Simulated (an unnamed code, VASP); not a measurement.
# AlP: VASP beside the unnamed code

```
CELL_PARAMETERS angstrom
0.00000 2.70260 2.70260
2.70260 0.00000 2.70260
2.70260 2.70260 0.00000
ATOMIC_POSITIONS crystal
Al 0.00000 0.00000 0.00000
P 0.75000 0.75000 0.75000
```

Change from the starting cell: volume scaled by 0.975.

Alike in both runs: task single point; functional PBE; k mesh 12 × 12 × 12; occupations fermi-dirac, width 0.03 eV; no spin polarisation.

|  | VASP | unnamed code |
| --- | --- | --- |
| version | VASP 6.6.1 | unnamed code |
| potentials or method | VASP PAW PBE potentials, release 64 (Al, P), cutoff 500 eV | all-electron LAPW, scalar-relativistic |

|  | VASP | unnamed code | unnamed code less VASP |
| --- | --- | --- | --- |
| gap on the k mesh at the Fermi level (eV) | 1.52 | 1.52 | +0.002 |
| pressure (GPa) | 5.1 | 5.2 | +0.04 |

The unnamed code ran all-electron here, and VASP with PAW potentials.
